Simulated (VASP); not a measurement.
# FeCo (Wairauite): single point with PBE

FeCo (Wairauite):

```
Fe Co
1.0
     2.75840    0.00000    0.00000
     0.00000    2.75840    0.00000
     0.00000    0.00000    2.75840
Fe Co
1 1
Direct
  0.50000 0.50000 0.50000
  0.00000 0.00000 0.00000
```

* Program: VASP 6.6.1
* Task: single point
* Functional: PBE
* Potentials or basis: VASP PAW PBE potentials, release 64 (Fe, Co)
* Cutoff: 600 eV
* k mesh: 16 × 16 × 16
* Occupations: gaussian, width 0.05 eV
* Spin: no spin polarisation
* Dipole correction: no
* Further INCAR settings: ALGO = Normal; EDIFF = 1e-06; NBANDS = 16

```yaml
Pressure: -0.2 GPa
```

Levels at points of the mesh, in eV from the Fermi level:
```csv
k point,band 6,band 7,band 8,band 9,band 10,band 11
"(0.00, 0.00, 0.00)",-1.80,-0.14,-0.14,0.88,0.88,0.88
"(0.50, 0.00, 0.00)",-1.50,-1.18,-1.18,-0.73,-0.26,0.78
"(0.50, 0.50, 0.00)",-0.16,-0.08,0.35,0.48,0.48,1.16
"(0.50, 0.50, 0.50)",-2.93,-0.12,-0.12,0.39,0.39,9.22
```

Wall time 88 s on 1 thread of Intel Xeon 8259CL, with other jobs on the host, peak memory 0.2 GiB.

Caveat: the run has no spin polarisation. Spin polarisation is off, so any magnetic state and its effect on volume and gap are missing.
